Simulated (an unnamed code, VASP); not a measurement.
## Two plane-wave programs on Cu

Contents of INCAR:

```
PREC = Accurate
ENCUT = 520
EDIFF = 1E-6
ISMEAR = 0
SIGMA = 0.15
LREAL = F
LASPH = T
NELM = 60
ALGO = Fast
ISIF = 2
LWAVE = F
LCHARG = F
GGA = PS
IVDW = 12
NBANDS = 12
```

KPOINTS

```
Automatic mesh
0
Gamma
  6 26 4
```

The input POSCAR:

```
Cu
1.0
   11.5683224068      0.0000000000      0.0000014855
    0.0000000000      2.2546350667      0.0000000000
   -4.5948541118      0.0000000000     23.0477471994
Cu
1
Direct
    0.5000000000      0.5000000000      0.5000000000
```

Input for the unnamed code:

```yaml
crystal:
  lattice:
    - [11.5683224068, 0.0, 1.4855e-06]
    - [0.0, 2.2546350667, 0.0]
    - [-4.5948541118, 0.0, 23.0477471994]
  atoms:
    - { symbol: Cu, position: [0.5, 0.5, 0.5] }
basis:
  ecutwfc: 420
kpoints:
  mp_grid: { grid: [6, 26, 4] }
hamiltonian:
  xc: pbesol
  dispersion: d3bj
scf:
  occupations: { method: gaussian, width: 0.15 }
output:
  forces: true
  stress: true
  eigenvalues: true
```

Change from the starting cell: strain +0.0600 x Voigt [0, 0, 1, 0, 0, 0], atoms carried along.

Alike in both runs: task single point; functional PBEsol; dispersion D3(BJ); k mesh 6 × 26 × 4; occupations gaussian, width 0.15 eV; no spin polarisation.

|  | VASP | unnamed code |
| --- | --- | --- |
| version | VASP 6.6.1 | unnamed code |
| potentials or method | VASP PAW PBE potentials, release 64 (Cu) | scalar-relativistic, plane waves, PAW |
| plane-wave cutoff (eV) | 520 | 420 |
| valence electrons in the cell | 11 | 19 |

|  | VASP | unnamed code | unnamed code less VASP |
| --- | --- | --- | --- |
| gap on the k mesh at the Fermi level (eV) | none | none | - |
| pressure (GPa) | 0.0 | 0.0 | -0.01 |

VASP's potentials were made for PBE, not for PBEsol. A gap of «none» marks a metal or a gap that the smearing closes. VASP's potentials hold 11 valence electrons a cell and the unnamed code's 19, so a difference there can come from the potentials and not from the codes.

Run times:

- unnamed code: 47 s of wall time on 1 thread of an Intel Xeon 6975P-C (Granite Rapids), started by `dft run input.yaml --threads 1 --pin off --max-ram 2560MiB --backend cpu --events-out ev --progress --plain --runs-dir out`.

Each time is that of a single run on a shared host, so it is rough. A run may also have computed things that aren't shown. The unnamed code was a development build. These times show the scale of the cost.
